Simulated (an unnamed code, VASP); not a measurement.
# One calculation of Te, two programs

Contents of INCAR:

```
ALGO = Normal
EDIFF = 1E-6
ENCUT = 520
GGA = PS
ISIF = 2
ISMEAR = -1
LASPH = T
LCHARG = F
LREAL = F
LWAVE = F
NBANDS = 13
NELM = 80
PREC = Accurate
SIGMA = 0.1
```

The input KPOINTS:

```
k-points
0
Gamma
  10 10 10
```

Contents of POSCAR:

```
Te
1.0
   -2.9577914600      3.8759656600      1.5351528900
    2.9577914600     -3.8759656600      1.5351528900
    2.9577914600      3.8759656600     -1.5351528900
Te
2
Direct
    0.9990709802      0.2490709802      0.7500000000
   -0.0153560031      0.7346439969      0.2500000000
```

Input for the unnamed code:

```yaml
crystal:
  lattice:
    - [-2.95779146, 3.87596566, 1.53515289]
    - [2.95779146, -3.87596566, 1.53515289]
    - [2.95779146, 3.87596566, -1.53515289]
  atoms:
    - { symbol: Te, position: [0.9990709801549472, 0.2490709801549473, 0.75] }
    - { symbol: Te, position: [-0.015356003075367946, 0.734643996924632, 0.25] }
kpoints:
  mp_grid:
    grid: [10, 10, 10]
hamiltonian:
  xc: pbesol
scf:
  occupations:
    method: fermi_dirac
    width: 0.1
output:
  forces: true
```

Alike in both runs: task single point; functional PBEsol; k mesh 10 × 10 × 10; occupations fermi-dirac, width 0.1 eV; no spin polarisation.

|  | VASP | unnamed code |
| --- | --- | --- |
| version | VASP 6.6.1 | unnamed code |
| potentials or method | VASP PAW PBE potentials, release 64 (Te), cutoff 520 eV | plane waves, PAW |
| valence electrons in the cell | 12 | 32 |

|  | VASP | unnamed code | unnamed code less VASP |
| --- | --- | --- | --- |
| rms of the force components (eV/Å) | 0.010 | 0.010 | 0.0000 |

VASP's potentials were made for PBE, not for PBEsol. Atom by atom the forces differ by 0.000 eV/Å (rms over components). The functional is the same, so the differences come from potentials, cutoffs and numerics. VASP's potentials hold 12 valence electrons a cell and the unnamed code's 32, so a difference there can come from the potentials and not from the codes.

Neither program's run includes spin-orbit coupling.

Cost of the runs:

- unnamed code: 9 s of wall time on 1 thread of an Arm Neoverse V2.

Each run was timed once on a host shared with other jobs, which can slow it. A time includes anything else that the run computed. The unnamed code was a development build. These times show the scale of the cost.
